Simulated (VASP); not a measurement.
Here is a VASP 6.6.1 calculation.

File INCAR:

```
SYSTEM = Be3TeSe2
PREC     = Accurate       ! precision mode
ENCUT    = 600            ! plane-wave cutoff, eV
EDIFF    = 1E-7           ! SCF threshold, eV
ISMEAR   = 0              ! smearing method
SIGMA    = 0.15           ! smearing width, eV
LREAL    = .False.        ! projectors in reciprocal space
LASPH    = .True.         ! aspherical terms in the spheres
NELM     = 120            ! most SCF steps
ALGO     = Normal         ! electronic algorithm
ISIF     = 3              ! what is computed and relaxed
LWAVE    = .False.        ! write WAVECAR
LCHARG   = .False.        ! write CHGCAR
GGA      = PE             ! functional
IBRION   = 2              ! ionic algorithm
NSW      = 36             ! ionic steps
EDIFFG   = -0.08          ! ionic threshold
GGA_COMPAT= .False.      
NELMIN   = 4
```

KPOINTS

```
regular mesh
0
Gamma
  3 3 2
  0 0 0
```

The input POSCAR:

```
Be3TeSe2
1.0
    4.5039546700      0.0000000000      0.0000000000
   -2.2519773300      3.9005391600      0.0000000000
    0.0000000000      0.0000000000      7.1978567200
Be Te Se
3 1 2
Direct
    0.3333333300      0.6666666700      0.6470000100
    0.6666666700      0.3333333300      0.3529999900
    0.0000000000      0.0000000000      0.5000000000
    0.0000000000      0.0000000000      0.0000000000
    0.3333333300      0.6666666700      0.2532800100
    0.6666666700      0.3333333300      0.7467199900
```

Potentials or basis: VASP PAW PBE potentials, release 64 (Be, Te, Se).

Command:

```console
$ cat potpaw_PBE.64/Be/POTCAR potpaw_PBE.64/Te/POTCAR potpaw_PBE.64/Se/POTCAR > POTCAR
$ mpirun -np 1 vasp_std > vasp.out
```

Problem. Estimate the space group after relaxing (to 0.1 Å).

Solution. P-3m1 (No. 164).

Problem. What does it give for the relaxed cell?

Solution. a = 3.762 Å, b = 3.762 Å, c = 9.891 Å, α = 90.00°, β = 90.00°, γ = 120.00°.

Stress tensor (GPa, compression positive):
```
-0.48  0.00  0.00
 0.00 -0.48  0.00
 0.00  0.00  0.19
```

Caveat: the k points lie up to 0.64 Å⁻¹ apart in the final cell; a cell axis changed by over 15 % at a fixed basis, so the end point is rough; this functional lacks dispersion, which binds layers or chains, so the pressure and a relaxed spacing across them are unreliable.

The PBE cell relaxation behind this (6 atoms in its input) took 3 min of wall time on one MPI rank of Intel Xeon 6975P-C (Granite Rapids). The host was shared, so the time is rough.
